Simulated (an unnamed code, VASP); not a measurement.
# BaTiO3 in VASP and in the unnamed code

Contents of POSCAR:

```
BaTiO3
1.0
    3.9929956900      0.0000000000      0.0000000000
    0.0109412200      3.9929757400      0.0000000000
    0.0109412200      0.0109113000      3.9929657700
Ba Ti O
1 1 3
Direct
    0.0000000000      0.0000000000      0.0000000000
    0.4847000000      0.4847000000      0.4847000000
    0.5088000000      0.5088000000      0.0183000000
    0.0183000000      0.5088000000      0.5088000000
    0.5088000000      0.0183000000      0.5088000000
```

The input INCAR.step1:

```
SYSTEM = BaTiO3
PREC = Accurate
ENCUT = 520
ISMEAR = 0
SIGMA = 0.0568
LREAL = .False.
LASPH = .True.
NELM = 100
NBANDS = 28
GGA = PE
ALGO = Normal
EDIFF = 1E-4
LWAVE = .True.
LCHARG = .False.
```

The input INCAR.step2:

```
SYSTEM = BaTiO3
PREC = Accurate
ENCUT = 520
EDIFF = 1E-6
ISMEAR = 0
SIGMA = 0.0568
LREAL = .False.
LASPH = .True.
NELM = 100
ALGO = Normal
ISIF = 2
LWAVE = .False.
LCHARG = .False.
METAGGA = R2SCAN
LMIXTAU = .True.
NBANDS = 28
ISTART = 1
```

KPOINTS

```
regular mesh
0
Gamma
  7 7 7
  0 0 0
```

Input for the unnamed code:

```yaml
crystal:
  lattice:
    - [3.99299569, 0.0, 0.0]
    - [0.01094122, 3.99297574, 0.0]
    - [0.01094122, 0.0109113, 3.99296577]
  atoms:
    - { symbol: Ba, position: [0.0, 0.0, 0.0] }
    - { symbol: Ti, position: [0.4847, 0.4847, 0.4847] }
    - { symbol: O, position: [0.5088, 0.5088, 0.0183] }
    - { symbol: O, position: [0.0183, 0.5088, 0.5088] }
    - { symbol: O, position: [0.5088, 0.0183, 0.5088] }
  symmetry: { tolerance: 0.0003 }
kpoints:
  mp_grid: { grid: [7, 7, 7], shift: [0, 0, 0] }
  band_path:
    path:
      - [0.0, 0.0, 0.0]
      - [0.5, 0.5, 0.5]
      - [0.50272517, 0.49727483, 0.5]
      - [0.5, -0.49727483, 0.49727483]
      - [0.5, 0.0, 0.0]
      - [0.0, 0.0, 0.0]
      - [0.49863741, -0.49863741, 0.0]
      - [0.50136259, 0.0, 0.49863741]
      - [0.5, 0.0, 0.5]
      - [0.0, 0.0, 0.0]
    npoints: 6
magnetization:
  spin_polarized: false
scf:
  occupations: { method: gaussian, width: 0.0568 }
  lower_state_search: "off"
  max_iter: 200
hamiltonian:
  pseudopotentials: { kind: paw }
  xc: r2scan
basis:
  ecutwfc: 500
  fft_grid_basis: typed
output:
  forces: true
  stress: true
  eigenvalues: true
  bader: true
  populations: true
  elf: true
  write_potential: true
  volumetric_format: npy
  dos:
    e_range: [-12, 8]
    de: 0.05
    projected: { site_lists: { Ba: [Ba], O: [O], Ti: [Ti] } }
checkpoint:
  read: saved_state
```

Alike in both runs: task single point; functional r2SCAN; k mesh 7 × 7 × 7; occupations gaussian, width 0.0568 eV; no spin polarisation.

```csv
,VASP,unnamed code
version,VASP 6.6.1,unnamed code
potentials or method,"VASP PAW PBE potentials, release 64 (Ba_sv, Ti_sv, O)",PAW plane waves
plane-wave cutoff (eV),520,500
valence electrons in the cell,40,40
```

|  | VASP | unnamed code | unnamed code less VASP |
| --- | --- | --- | --- |
| gap on the k mesh at the Fermi level (eV) | 2.88 | 2.90 | +0.025 |
| pressure (GPa) | 5.7 | 3.6 | -2.07 |
| traceless stress, the component that is largest in VASP (GPa) | -0.09 | -0.05 | +0.041 |
| rms of the force components (eV/Å) | 0.143 | 0.086 | -0.0575 |

VASP's potentials were made for PBE, not for r2SCAN. Atom by atom the forces differ by 0.063 eV/Å (rms over components). With one functional, cell and mesh, what is left measures potentials, basis and numerics. The unnamed code's warnings: structure snapped to symmetry.

Spin-orbit coupling is off throughout.
